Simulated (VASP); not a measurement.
A run of VASP 6.6.1:

File INCAR:

```
SYSTEM = Si9O16
PREC = Accurate ; ENCUT = 520
EDIFF = 1E-6 ; ISMEAR = 0
SIGMA = 0.02 ; LREAL = Auto
LASPH = .True. ; NELM = 150
ALGO = Normal ; ISIF = 2
LWAVE = .False. ; LCHARG = .False.
ISPIN = 2 ; MAGMOM = 0 0 0 0 0 0 0 0 1 0 0 0 0 0 0 0 0 0 0 0 0 0 0 0 0
LORBIT = 11 ; GGA = PS
NBANDS = 88
```

KPOINTS

```
Automatic mesh
0
Gamma
  2 3 1
  0 0 0
```

File POSCAR:

```
Si9O16
1.0
    5.8821380000      0.0000000000      0.0000000000
    0.0000000000      5.3226000000      0.0000000000
    0.0000000000      0.0000000000     16.7427680000
Si O
9 16
Direct
    0.0000000000      0.0000000000      0.0597273000
    0.5000000000      0.2500000000      0.0597273000
    0.5003689691      0.0037521764      0.2494211589
   -0.0079713144      0.2499996192      0.2442020720
    0.0000000000      0.5000000000      0.0597273000
    0.5000000000      0.7500000000      0.0597273000
    0.5003721978      0.4962464449      0.2494192526
    0.0119787894      0.7499991420      0.2356345772
   -0.2881010584      0.7499997373      0.3642455799
    0.0066680131      0.0012452037      0.1644077648
    0.1937000000      0.2500000000      0.0597273000
    0.4971762437      0.0003725123      0.1234356509
    0.8063000000      0.2500000000      0.0597273000
    0.5415814568     -0.0100122609      0.3485165136
    0.6914604112      0.2500003725      0.2310708799
    0.9893300628     -0.0119386755      0.3044469643
    0.3045888868      0.2499982794      0.2432525379
    0.0066639986      0.4987536936      0.1644076151
    0.1937000000      0.7500000000      0.0597273000
    0.4971753398      0.4996271468      0.1234362053
    0.8063000000      0.7500000000      0.0597273000
    0.5415815489      0.5100136017      0.3485138749
    0.6959918283      0.7499997162      0.2324970381
    0.9893283224      0.5119357965      0.3044466251
    0.3118184905      0.7500006810      0.2368636397
```

Potentials or basis: VASP PAW PBE potentials, release 64 (Si, O).

The run is started by

```bash
$ cat potpaw_PBE.64/Si/POTCAR potpaw_PBE.64/O/POTCAR > POTCAR
$ mpirun -np 1 vasp_std > vasp.out
```

Hardware: 1 thread of Intel Xeon 8259CL (shared host).

Problem. How long does it take, and how much memory?

Solution. Run time: 37 min on 1 thread of Intel Xeon 8259CL, on a shared host, peak memory 0.85 GiB. Counts: scf iterations 49, k points 4.
